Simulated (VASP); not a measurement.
Wanted: the native input for a VASP 6.6.1 run.

- Task: single point
- Functional: PBE
- Potentials or basis: VASP PAW PBE potentials, release 64 (Co, Sn_d)
- Cutoff: 520 eV
- k mesh: 9 × 9 × 8
- Occupations: gaussian, width 0.1 eV
- Spin: no spin polarisation
- Dipole correction: no
- Further INCAR settings: ALGO = Fast; EDIFF = 1e-06; NBANDS = 44

The structure of CoSn lies in POSCAR:

```
CoSn
1.0
    5.0756571017      0.0000000000      0.0000000000
   -2.5378285509      4.3956479910      0.0000000000
    0.0000000000      0.0000000000      4.0537749292
Co Sn
3 3
Direct
    0.0000000000      0.5000000000      0.0000000000
    0.5000000000      0.5000000000      0.0000000000
    0.5000000000      0.0000000000      0.0000000000
    0.6666666667      0.3333333333      0.5000000000
    0.3333333333      0.6666666667      0.5000000000
    0.0000000000      0.0000000000      0.0000000000
```

The input as run:

INCAR

```
PREC     = Accurate       # precision mode
ENCUT    = 520            # plane-wave cutoff, eV
EDIFF    = 1E-6           # SCF threshold, eV
ISMEAR   = 0              # smearing method
SIGMA    = 0.1            # smearing width, eV
LREAL    = False          # projectors in reciprocal space
LASPH    = True           # aspherical terms in the spheres
NELM     = 100            # most SCF steps
ALGO     = Fast           # electronic algorithm
ISIF     = 2              # what is computed and relaxed
LWAVE    = False          # write WAVECAR
LCHARG   = False          # write CHGCAR
GGA      = PE             # functional
NBANDS   = 44             # bands
```

KPOINTS

```
regular mesh
0
Gamma
  9 9 8
```

Potentials or basis: VASP PAW PBE potentials, release 64 (Co, Sn_d).

The run is started by

```sh
$ cat potpaw_PBE.64/Co/POTCAR potpaw_PBE.64/Sn_d/POTCAR > POTCAR
$ mpirun -np 1 vasp_std > vasp.out
```

It gave:

```
Pressure               : 22.1 GPa
Band gap on the k mesh : zero (an odd number of electrons rules out a gap without spin polarisation)
```

Caveat: the cell stands under pressure; spin-orbit coupling is left out, which moves the levels of the heavy elements; the run has no spin polarisation.

Wall time 2.5 min on 1 thread of Intel(R) Xeon(R) 6975P-C (Granite Rapids), with other jobs on the host, peak memory 0.33 GiB.
